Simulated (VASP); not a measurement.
Write the native input for VASP 6.6.1 that does the following.

| Quantity | Value |
| --- | --- |
| Task | relaxation of cell and atoms |
| Functional | r2SCAN |
| Potentials or basis | VASP PAW PBE potentials, release 64 (Rh_pv) |
| Cutoff | 600 eV |
| k mesh | 7 × 7 × 2 |
| Occupations | methfessel-paxton, width 0.3 eV |
| Spin | no spin polarisation |
| Target pressure | 5 GPa |
| Dipole correction | no |
| Further INCAR settings | ALGO = Normal; EDIFF = 1e-06; IBRION = 2; EDIFFG = -0.01; NSW = 80; ISIF = 3 |

Rh:

```
CELL_PARAMETERS angstrom
2.69175 0.00000 0.00000
-1.34587 2.33112 0.00000
0.00000 0.00000 8.79807
ATOMIC_POSITIONS crystal
Rh 0.00000 0.00000 0.00000
Rh 0.33333 0.66667 0.25000
Rh 0.00000 0.00000 0.50000
Rh 0.66667 0.33333 0.75000
```

This isn't the form of Rh at room conditions, which is fcc.

The input as run:

POSCAR

```
Rh
1.0
    2.6917450000      0.0000000000      0.0000000000
   -1.3458720000      2.3311190000      0.0000000000
    0.0000000000      0.0000000000      8.7980700000
Rh
4
Direct
    0.0000000000      0.0000000000      0.0000000000
    0.3333333333      0.6666666667      0.2500000000
    0.0000000000      0.0000000000      0.5000000000
    0.6666666667      0.3333333333      0.7500000000
```

INCAR.step1

```
SYSTEM = Rh
ALGO = Normal
EDIFF = 1E-4
ENCUT = 600
GGA = PE
ISMEAR = 1
LASPH = .True.
LCHARG = .False.
LREAL = .False.
LWAVE = .True.
NELM = 60
PREC = Accurate
SIGMA = 0.3
```

INCAR.step2

```
SYSTEM = Rh
ALGO = Normal
EDIFF = 1E-6
EDIFFG = -0.01
ENCUT = 600
IBRION = 2
ISIF = 3
ISMEAR = 1
ISTART = 1
LASPH = .True.
LCHARG = .False.
LMIXTAU = .True.
LREAL = .False.
LWAVE = .False.
METAGGA = R2SCAN
NELM = 60
NSW = 80
PREC = Accurate
PSTRESS = 50.0
SIGMA = 0.3
```

KPOINTS

```
k-points
0
Gamma
  7 7 2
  0 0 0
```

Potentials or basis: VASP PAW PBE potentials, release 64 (Rh_pv).

Launch:

```sh
$ cat potpaw_PBE.64/Rh_pv/POTCAR > POTCAR
$ cp INCAR.step1 INCAR
$ mpirun -np 1 vasp_std > vasp.out
$ cp INCAR.step2 INCAR
$ mpirun -np 1 vasp_std > vasp.out
```

Results of the run:

```json
{"Relaxed volume": "13.54 Å³/atom", "Relaxed cell": "a = 2.663 Å, b = 2.663 Å, c = 8.818 Å, α = 90.00°, β = 90.00°, γ = 120.00°", "Space group after relaxing (to 0.1 Å)": "P6_3/mmc (No. 194)", "Energy change on relaxing (the run minimises the enthalpy)": "+1.7 meV/atom", "Ionic steps": "6", "Pressure after relaxing": "5.1 GPa", "Band gap on the k mesh": "zero (bands 30 and 31 overlap by 1.84 eV)"}
```

Caveat: the k points lie up to 0.39 Å⁻¹ apart in the final cell, too coarse for converged energies and pressures of a metal; the cell is relaxed towards a set pressure, so the run minimises the enthalpy, not the energy; the highest band is partly filled, so the run has too few bands; the PAW data sets were made with another functional, which shifts forces and pressure a little.

Run time: 37 min on 1 thread of Intel Xeon 8259CL, with other jobs on the host, peak memory 0.2 GiB.
